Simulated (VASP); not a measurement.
# Zn2Ga2O3 (P3m1) in VASP: notebook

Runs on Zn2Ga2O3. Level: PBE. Tasks: single point, relaxation of cell and atoms.

All numbers are computed with VASP 6.6.1; they aren't measurements. Logs are shortened: lines on timing, memory, paths and dates and some standing lists are left out, and cuts for length are marked.

## (1) The cell of the first run

The structure is trigonal, space group P3m1 (No. 156). The conventional cell has a = 3.032 Å, b = 3.032 Å, c = 13.307 Å, α = 90.00°, β = 90.00°, γ = 120.00°. Zn (site symmetry 3m) has 9 Zn at 2.85 to 3.03 Å within 3.8 Å. Within 3.8 Å of Zn (site symmetry 3m) lie 9 Zn at 2.85 to 3.03 Å and 3 O at 3.41 Å and 1 Ga at 3.74 Å. Ga (site symmetry 3m) has 4 O at 1.83 to 1.88 Å within 2.4 Å. Ga (site symmetry 3m) has 6 O at 1.93 to 2.16 Å within 2.6 Å. Within 2.4 Å of O (site symmetry 3m) lie 4 Ga at 1.83 to 2.16 Å. O (site symmetry 3m) has 3 Ga at 1.88 Å within 2.5 Å. O (site symmetry 3m) has 3 Ga at 1.93 Å within 2.6 Å.

## (2) Single point, PBE

The input, INCAR:

```
SYSTEM = Zn2Ga2O3
PREC = Accurate ; ENCUT = 520
EDIFF = 1E-7 ; ISMEAR = 0
SIGMA = 0.15 ; LREAL = .False.
LASPH = .True. ; NELM = 100
ALGO = Normal ; ISIF = 2
LWAVE = .False. ; LCHARG = .False.
GGA = PE ; NBANDS = 43
```

The input, KPOINTS:

```
regular mesh
0
Gamma
  4 4 1
  0 0 0
```

The input, POSCAR:

```
Zn2Ga2O3
1.0
    3.0319722976      0.0000000000      0.0000000000
   -1.5159861488      2.6257650333      0.0000000000
    0.0000000000      0.0000000000     13.3072229523
Zn Ga O
2 2 3
Direct
    0.0000000000      0.0000000000      0.6380535480
    0.6666666667      0.3333333333      0.8071655014
    0.0000000000      0.0000000000      0.3198881480
    0.6666666667      0.3333333333      0.0881327932
    0.0000000000      0.0000000000      0.1826072916
    0.6666666667      0.3333333333      0.3716761651
    0.3333333333      0.6666666667      0.0274765527
```

Potentials or basis: VASP PAW PBE potentials, release 64 (Zn, Ga_d, O).

Launch:

```bash
> cat potpaw_PBE.64/Zn/POTCAR potpaw_PBE.64/Ga_d/POTCAR potpaw_PBE.64/O/POTCAR > POTCAR
> mpirun -np 1 vasp_std > vasp.out
```

OUTCAR:

```text
SYSTEM = Zn2Ga2O3
   PREC = Accurate
   ENCUT = 520
   EDIFF = 1E-7
   ISMEAR = 0
   LREAL = .False.
   LASPH = .True.
   NELM = 100
   ISIF = 2
   GGA = PE

 ion  position               nearest neighbor table
   1  0.000  0.000  0.638-   2 2.85   2 2.85   2 2.85
   2  0.667  0.333  0.807-   1 2.85   1 2.85   1 2.85
   3  0.000  0.000  0.320-   5 1.83   6 1.88   6 1.88   6 1.88
   4  0.667  0.333  0.088-   7 1.93   7 1.93   7 1.93   5 2.16   5 2.16   5 2.16
   5  0.000  0.000  0.183-   3 1.83   4 2.16   4 2.16   4 2.16
   6  0.667  0.333  0.372-   3 1.88   3 1.88   3 1.88
   7  0.333  0.667  0.027-   4 1.93   4 1.93   4 1.93

  LATTYP: Found a hexagonal cell.
 ALAT       =     3.0319722976
 C/A-ratio  =     4.3889658764

  Lattice vectors:

 A1 = (   3.0319722976,   0.0000000000,   0.0000000000)
 A2 = (  -1.5159861488,   2.6257650333,   0.0000000000)
 A3 = (   0.0000000000,   0.0000000000,  13.3072229523)

Analysis of symmetry for initial positions (statically):
=====================================================================
 Subroutine PRICEL returns:
 Original cell was already a primitive cell.

 Routine SETGRP: Setting up the symmetry group for a
 hexagonal supercell.

 Subroutine GETGRP returns: Found  6 space group operations
 (whereof  6 operations were pure point group operations)
 out of a pool of 24 trial point group operations.

The static configuration has the point symmetry C_3v.

Analysis of symmetry for dynamics (positions and initial velocities):
=====================================================================
 Subroutine PRICEL returns:
 Original cell was already a primitive cell.

 Routine SETGRP: Setting up the symmetry group for a
 hexagonal supercell.

 Subroutine GETGRP returns: Found  6 space group operations
 (whereof  6 operations were pure point group operations)
 out of a pool of 24 trial point group operations.

The dynamic configuration has the point symmetry C_3v.

 Subroutine INISYM returns: Found  6 space group operations
 (whereof  6 operations are pure point group operations),
 and found     1 'primitive' translations

----------------------------------------------------------------------------------------

                                     Primitive cell

  volume of cell :     105.9421

  direct lattice vectors                    reciprocal lattice vectors
     3.031972298  0.000000000  0.000000000     0.329818317  0.190420694  0.000000000
    -1.515986149  2.625765033  0.000000000     0.000000000  0.380841388  0.000000000
     0.000000000  0.000000000 13.307222952     0.000000000  0.000000000  0.075147159

  length of vectors
     3.031972298  3.031972298 13.307222952     0.380841388  0.380841388  0.075147159

  position of ions in fractional coordinates (direct lattice)
     0.000000000  0.000000000  0.638053548
     0.666666667  0.333333333  0.807165501
     0.000000000  0.000000000  0.319888148
     0.666666667  0.333333333  0.088132793
     0.000000000  0.000000000  0.182607292
     0.666666667  0.333333333  0.371676165
     0.333333333  0.666666667  0.027476553

  ion indices of the primitive-cell ions
   primitive index   ion index
                 1           1
                 2           2
                 3           3
                 4           4
                 5           5
                 6           6
                 7           7

----------------------------------------------------------------------------------------

 KPOINTS: regular mesh

Automatic generation of k-mesh.
 Grid dimensions read from file:
 generate k-points for:    4    4    1

 Generating k-lattice:

  Cartesian coordinates                     Fractional coordinates (reciprocal lattice)
     0.082454579  0.047605174  0.000000000     0.250000000  0.000000000  0.000000000
     0.000000000  0.095210347  0.000000000     0.000000000  0.250000000  0.000000000
     0.000000000  0.000000000  0.075147159     0.000000000  0.000000000  1.000000000

  Length of vectors
     0.095210347  0.095210347  0.075147159

  Shift w.r.t. Gamma in fractional coordinates (k-lattice)
     0.000000000  0.000000000  0.000000000

 Subroutine IBZKPT returns following result:
 ===========================================

 Found      4 irreducible k-points:

 Following reciprocal coordinates:
            Coordinates               Weight
  0.000000  0.000000  0.000000      1.000000
  0.250000  0.000000  0.000000      6.000000
  0.500000  0.000000  0.000000      3.000000
  0.250000  0.250000  0.000000      6.000000
   k-points           NKPTS =      4   k-points in BZ     NKDIM =      4   number of bands    NBANDS=     43
   number of dos      NEDOS =    301   number of ions     NIONS =      7
   total plane-waves  NPLWV =  57600
   dimension x,y,z NGX =    24 NGY =   24 NGZ =  100
   dimension x,y,z NGXF=    48 NGYF=   48 NGZF=  200
   ions per type =               2   2   3
   NGX,Y,Z   is equivalent  to a cutoff of  13.16, 13.16, 12.49 a.u.
   NGXF,Y,Z  is equivalent  to a cutoff of  26.32, 26.32, 24.99 a.u.
 SYSTEM =  Zn2Ga2O3
   PREC   = accura    normal or accurate (medium, high low for compatibility)
   ISTART =      0    job   : 0-new  1-cont  2-samecut
   ICHARG =      2    charge: 1-file 2-atom 10-const
   ISPIN  =      1    spin polarized calculation?
   LNONCOLLINEAR =      F non collinear calculations
   LSORBIT =      F    spin-orbit coupling
   LASPH  =      T    aspherical Exc in radial PAW
   ENCUT  =  520.0 eV  38.22 Ry    6.18 a.u.   5.64  5.64 24.74*2*pi/ulx,y,z
   NELM   =    100;   NELMIN=  2; NELMDL= -5     # of ELM steps
   EDIFF  = 0.1E-06   stopping-criterion for ELM
   LREAL  =      F    real-space projection
   EDIFFG = 0.1E-05   stopping-criterion for IOM
   NSW    =      0    number of steps for IOM
   IBRION =     -1    ionic relax: 0-MD 1-quasi-New 2-CG
   NFREE  =      0    steps in history (QN), initial steepest desc. (CG)
   ISIF   =      2    stress and relaxation
   ISYM   =      2    0-nonsym 1-usesym 2-fastsym
   POTIM  = 0.5000    time-step for ionic-motion
   TEBEG  =    0.0;   TEEND  =   0.0 temperature during run
   PSTRESS=    0.0 pullay stress
   NELECT =      68.0000    total number of electrons
   NUPDOWN=      -1.0000    fix difference up-down
   EMIN   =  10.00;   EMAX   =-10.00  energy-range for DOS
   EFERMI =   0.00;   METHOD = LEGACY
   ISMEAR =     0;   SIGMA  =   0.15  broadening in eV -4-tet -1-fermi 0-gaus
   EFERMI_NEDOS =   21; number of points for ismear=-14 and -15
   IALGO  =     38    algorithm
   IMIX   =      4    mixing-type and parameters
     AMIX     =   0.40;   BMIX     =  1.00
     AMIX_MAG =   1.60;   BMIX_MAG =  1.00
  volume/ion in A,a.u.               =      15.13       102.13
  Fermi-wavevector in a.u.,A,eV,Ry     =   1.412174  2.668622 27.133230  1.994236
  Thomas-Fermi vector in A             =   2.533950
   LORBIT       =      0    0 simple, 1 ext, 2 COOP (PROOUT), +10 PAW based schemes
   GGA     = PE    functional components
   LHFCALC =     F    Hartree Fock is set to
   AEXX    =    0.0000 exact exchange contribution
   IVDW    =     0    specifies the selected vdW correction
   LEPSILON=     F    determine dielectric tensor
   LRPA    =     F    only Hartree local field effects (RPA)
 non-spin polarized calculation
 Gauss-broadening in eV      SIGMA  =   0.15
  energy-cutoff  :      520.00
  volume of cell :      105.94
 maximum number of plane-waves:      2881
 NGX is ok and might be reduce to    24

 number of electron      68.0000001 magnetization

 Free energy of the ion-electron system (eV)
  ---------------------------------------------------
  ext. energy  EPLUGINS =         0.00000000
  ---------------------------------------------------
  free energy    TOTEN  =       -30.79343922 eV

  energy without entropy =      -30.77356361  energy(sigma->0) =      -30.78350141

 E-fermi :   3.4697     XC(G=0): -10.1108

 val. band max:        3.3670743308   @ k =   0.2500   0.2500   0.0000
 cond. band min:       3.9711615521   @ k =   0.0000   0.0000   0.0000
 fundamental gap:      0.6040872212
 Fermi energy:         3.4696848030

 k-point     1 :       0.0000    0.0000    0.0000
  band No.  band energies     occupation
      1     -18.8893      2.00000
      2     -17.5818      2.00000
      3     -16.0982      2.00000
      4     -13.2758      2.00000
      5     -13.2758      2.00000
      6     -12.8365      2.00000
[... 35 lines left out ...]
     42      12.6435      0.00000
     43      13.5207      0.00000

 k-point     2 :       0.2500    0.0000    0.0000
  band No.  band energies     occupation
      1     -18.5459      2.00000
      2     -17.1046      2.00000
      3     -16.0669      2.00000
      4     -13.1388      2.00000
      5     -13.1368      2.00000
      6     -12.9069      2.00000
[... 35 lines left out ...]
     42      11.5127      0.00000
     43      11.9568      0.00000

 k-point     3 :       0.5000    0.0000    0.0000
  band No.  band energies     occupation
      1     -18.2104      2.00000
      2     -16.5721      2.00000
      3     -16.0197      2.00000
      4     -13.0803      2.00000
      5     -13.0298      2.00000
      6     -12.8128      2.00000
[... 35 lines left out ...]
     42      10.1043      0.00000
     43      11.3580      0.00000

 k-point     4 :       0.2500    0.2500    0.0000
  band No.  band energies     occupation
      1     -18.2159      2.00000
      2     -16.6019      2.00000
      3     -15.9991      2.00000
      4     -13.0818      2.00000
      5     -12.9893      2.00000
      6     -12.9072      2.00000
[... 35 lines left out ...]
     42       9.1644      0.00000
     43      10.1561      0.00000

------------------------ aborting loop because EDIFF is reached ----------------------------------------

  FORCE on cell =-STRESS in cart. coord.  units (eV):
  Direction    XX          YY          ZZ          XY          YZ          ZX
  --------------------------------------------------------------------------------------
  -------------------------------------------------------------------------------------
  Total        0.3012766      0.3012766      0.4541750      0.0000000     -0.0000000      0.0000000
  in kB        4.5562494      4.5562494      6.8685532      0.0000000     -0.0000000      0.0000000
  external PRESSURE =       5.3270173 kB  Pullay stress =       0.0000000 kB

 VOLUME and BASIS-vectors are now :
 -----------------------------------------------------------------------------
  energy-cutoff  :      520.00
  volume of cell :      105.94
      direct lattice vectors                 reciprocal lattice vectors
     3.031972298  0.000000000  0.000000000     0.329818317  0.190420694  0.000000000
    -1.515986149  2.625765033  0.000000000     0.000000000  0.380841388  0.000000000
     0.000000000  0.000000000 13.307222952     0.000000000  0.000000000  0.075147159

 POSITION                                       TOTAL-FORCE (eV/Angst)
 -----------------------------------------------------------------------------------
      0.00000      0.00000      8.49072        -0.000000      0.000000     -0.003181
      1.51599      0.87526     10.74113        -0.000000      0.000000      0.008992
      0.00000      0.00000      4.25682         0.000000      0.000000      0.027460
      1.51599      0.87526      1.17280         0.000000     -0.000000      0.010788
      0.00000      0.00000      2.43000        -0.000000      0.000000     -0.029292
      1.51599      0.87526      4.94598         0.000000     -0.000000      0.048014
     -0.00000      1.75051      0.36564        -0.000000      0.000000     -0.062780
 -----------------------------------------------------------------------------------
    total drift:                                0.000000     -0.000000      0.001118

  FREE ENERGIE OF THE ION-ELECTRON SYSTEM (eV)
  ---------------------------------------------------
  free  energy   TOTEN  =       -30.7934392165 eV

  energy  without entropy=      -30.7735636073  energy(sigma->0) =      -30.78350141
```

Run time: 21 s. Hardware: 1 thread of Intel Xeon 6975P-C (Granite Rapids), shared host; peak memory 0.23 GiB.

Results:

| Item | Value |
| --- | --- |
| Free energy | -30.7934 eV |
| Pressure | 0.5 GPa |
| Largest force | 0.063 eV/Å |
| Band gap on the k mesh | zero (bands 34 and 35 overlap by 1.26 eV) |

Forces in eV/Å, atoms in the order of the input:
```
Zn   0.000  0.000 -0.003
Zn   0.000  0.000  0.009
Ga   0.000  0.000  0.027
Ga   0.000  0.000  0.011
O    0.000  0.000 -0.029
O    0.000  0.000  0.048
O    0.000  0.000 -0.063
```

Stress tensor (GPa, compression positive):
```
0.46 0.00 0.00
0.00 0.46 0.00
0.00 0.00 0.69
```

Caveat: the k points lie up to 0.60 Å⁻¹ apart, too coarse for converged energies and pressures of a metal.

## (3) Relaxation of cell and atoms, PBE

This run uses another cell than the first one, of 12.73 Å³/atom.

The input, INCAR:

```
  PREC = Accurate
  ENCUT = 600
  EDIFF = 1E-6
  ISMEAR = 0
  SIGMA = 0.15
  LREAL = F
  LASPH = T
  NELM = 60
  ALGO = Normal
  ISIF = 3
  LWAVE = F
  LCHARG = F
  GGA = PE
  IBRION = 2
  NSW = 36
  EDIFFG = -0.08
```

The input, KPOINTS:

```
Automatic mesh
0
Gamma
  4 4 1
```

The input, POSCAR:

```
Zn2Ga2O3
1.0
    3.0800000000      0.0000000000      0.0000000000
   -1.5400000000      2.6673582400      0.0000000000
    0.0000000000      0.0000000000     10.8500000000
Zn Ga O
2 2 3
Direct
    0.0000000000      0.0000000000      0.6000000000
    0.6666666700      0.3333333300      0.8100000000
    0.0000000000      0.0000000000      0.3500000000
    0.6666666700      0.3333333300      0.0900000000
    0.0000000000      0.0000000000      0.1800000000
    0.6666666700      0.3333333300      0.4050000000
    0.3333333300      0.6666666700      0.0000000000
```

Potentials or basis: VASP PAW PBE potentials, release 64 (Zn, Ga_d, O).

Launch:

```bash
> cat potpaw_PBE.64/Zn/POTCAR potpaw_PBE.64/Ga_d/POTCAR potpaw_PBE.64/O/POTCAR > POTCAR
> mpirun -np 1 vasp_std > vasp.out
```

OUTCAR:

```text
PREC = Accurate
   ENCUT = 600
   EDIFF = 1E-6
   ISMEAR = 0
   LREAL = F
   LASPH = T
   NELM = 60
   ISIF = 3
   GGA = PE
   IBRION = 2
   NSW = 36
   EDIFFG = -0.08

 ion  position               nearest neighbor table
   1  0.000  0.000  0.600-   3 2.71   2 2.89   2 2.89   2 2.89
   2  0.667  0.333  0.810-   1 2.89   1 2.89   1 2.89
   3  0.000  0.000  0.350-   5 1.84   6 1.88   6 1.88   6 1.88   1 2.71
   4  0.667  0.333  0.090-   7 2.03   5 2.03   7 2.03   5 2.03   5 2.03   7 2.03
   5  0.000  0.000  0.180-   3 1.84   4 2.03   4 2.03   4 2.03
   6  0.667  0.333  0.405-   3 1.88   3 1.88   3 1.88
   7  0.333  0.667  0.000-   4 2.03   4 2.03   4 2.03

  LATTYP: Found a hexagonal cell.
 ALAT       =     3.0800000000
 C/A-ratio  =     3.5227272727

[... 288 lines left out ...]
  free  energy   TOTEN  =       -30.1993145723 eV

  energy  without entropy=      -30.1782258619  energy(sigma->0) =      -30.18877022

[... ionic steps 4 to 17 ...]

--------------------------------------- Ionic step       18  -------------------------------------------

 number of electron      68.0000024 magnetization

------------------------ aborting loop because EDIFF is reached ----------------------------------------
[... 77 lines left out ...]
--------------------------------------- Ionic step       20  -------------------------------------------

 number of electron      68.0000025 magnetization

 Free energy of the ion-electron system (eV)
  ---------------------------------------------------
  ext. energy  EPLUGINS =         0.00000000
  ---------------------------------------------------
  free energy    TOTEN  =       -30.76132814 eV

  energy without entropy =      -30.74145262  energy(sigma->0) =      -30.75139038

 E-fermi :   3.6398     XC(G=0): -10.2738

 val. band max:        3.5371435303   @ k =   0.2500   0.2500   0.0000
 cond. band min:       4.3189924663   @ k =   0.0000   0.0000   0.0000
 fundamental gap:      0.7818489360
 Fermi energy:         3.6397540827

 k-point     1 :       0.0000    0.0000    0.0000
  band No.  band energies     occupation
      1     -18.7328      2.00000
      2     -17.3872      2.00000
      3     -15.9256      2.00000
      4     -13.1258      2.00000
      5     -13.1258      2.00000
      6     -12.6870      2.00000
[... 195 lines left out ...]
  FREE ENERGIE OF THE ION-ELECTRON SYSTEM (eV)
  ---------------------------------------------------
  free  energy   TOTEN  =       -30.7613281374 eV

  energy  without entropy=      -30.7414526168  energy(sigma->0) =      -30.75139038

 reached required accuracy - stopping structural energy minimisation
```

CONTCAR:

```text
Zn2Ga2O3
   1.00000000000000
     3.0367888166647683   -0.0000000000000000    0.0000000000000000
    -1.5183944083323841    2.6299362576811043   -0.0000000000000000
     0.0000000000000000   -0.0000000000000000   12.9789671909407893
  Zn              Ga              O
     2     2     3
Direct
     0.0000000000000000    0.0000000000000000    0.6278908017220703
     0.6666666699999979    0.3333333300000021    0.8018706965978022
     0.0000000000000000    1.0000000000000000    0.3263673661840932
     0.6666666699999979    0.3333333300000021    0.0883006305690674
     0.0000000000000000    0.0000000000000000    0.1854384068948423
     0.6666666699999979    0.3333333300000021    0.3790832187886650
     0.3333333300000021    0.6666666699999979    0.0260488792434690

  0.00000000E+00  0.00000000E+00  0.00000000E+00
  0.00000000E+00  0.00000000E+00  0.00000000E+00
  0.00000000E+00  0.00000000E+00  0.00000000E+00
  0.00000000E+00  0.00000000E+00  0.00000000E+00
  0.00000000E+00  0.00000000E+00  0.00000000E+00
  0.00000000E+00  0.00000000E+00  0.00000000E+00
  0.00000000E+00  0.00000000E+00  0.00000000E+00
```

It took 4.2 min on 1 thread of Intel Xeon 6975P-C (Granite Rapids), shared host; peak memory 0.26 GiB.

Results:

```yaml
Free_energy: -30.7613 eV
Relaxed_volume: 14.81 Å³/atom
Relaxed_cell: a = 3.037 Å, b = 3.037 Å, c = 12.979 Å, α = 90.00°, β = 90.00°, γ = 120.00°
Space_group_after_relaxing_to_0.1_Å: P3m1 (No. 156)
Energy_gained_by_relaxing: 159.1 meV/atom
Ionic_steps: 20
Pressure_after_relaxing: 0.1 GPa
Largest_force_after_relaxing: 0.063 eV/Å
Band_gap_on_the_k_mesh: zero (bands 34 and 35 overlap by 1.34 eV)
```

Forces on the atoms (eV/Å):
```
Zn   0.000  0.000  0.063
Zn   0.000  0.000 -0.014
Ga   0.000  0.000 -0.037
Ga   0.000  0.000  0.038
O    0.000  0.000 -0.043
O    0.000  0.000  0.004
O    0.000  0.000 -0.012
```

Stress tensor (GPa, compression positive):
```
0.04 0.00 0.00
0.00 0.04 0.00
0.00 0.00 0.12
```

Step by step:
```tsv
step	energy change (eV)	largest force (eV/Å)	pressure (GPa)	volume (Å³)
1	0.0000	2.4716	8.03	89.14
2	-0.5514	1.2537	-2.74	97.58
3	-0.5520	1.1869	-2.44	97.29
4	-0.7359	0.8639	-0.37	96.20
5	-0.7790	1.2157	1.63	95.43
6	-0.9172	0.7140	1.59	96.20
7	-1.0136	0.4640	2.12	97.36
8	-1.0614	0.4076	-0.30	100.42
9	-1.0642	0.4659	-0.98	101.36
10	-1.0854	0.4484	-0.16	101.60
11	-1.0867	0.5848	0.11	101.67
12	-1.1048	0.2305	0.64	102.02
13	-1.1069	0.2938	0.92	102.18
14	-1.1098	0.3254	-0.22	103.80
15	-1.1119	0.1394	0.26	103.16
16	-1.1119	0.1542	0.14	103.20
17	-1.1119	0.1464	0.19	103.18
18	-1.1134	0.0804	-0.19	103.76
19	-1.1134	0.0813	-0.16	103.76
20	-1.1140	0.0629	0.06	103.66
```

Final structure:
```
CELL_PARAMETERS angstrom
3.03679 0.00000 0.00000
-1.51839 2.62994 0.00000
0.00000 0.00000 12.97897
ATOMIC_POSITIONS crystal
Zn 0.00000 0.00000 0.62789
Zn 0.66667 0.33333 0.80187
Ga 0.00000 0.00000 0.32637
Ga 0.66667 0.33333 0.08830
O 0.00000 0.00000 0.18544
O 0.66667 0.33333 0.37908
O 0.33333 0.66667 0.02605
```

Caveat: the k points lie up to 0.60 Å⁻¹ apart in the final cell, too coarse for converged energies and pressures of a metal; the volume moved by over 15 % at a fixed basis, so the end points are rough; the relaxation stopped at a loose force limit of 0.08 eV/Å, so its end isn't a converged minimum.

(Part 1 of 2 ends here.)

The gap in the log of VASP goes by the Fermi energy; the results here count the filled bands.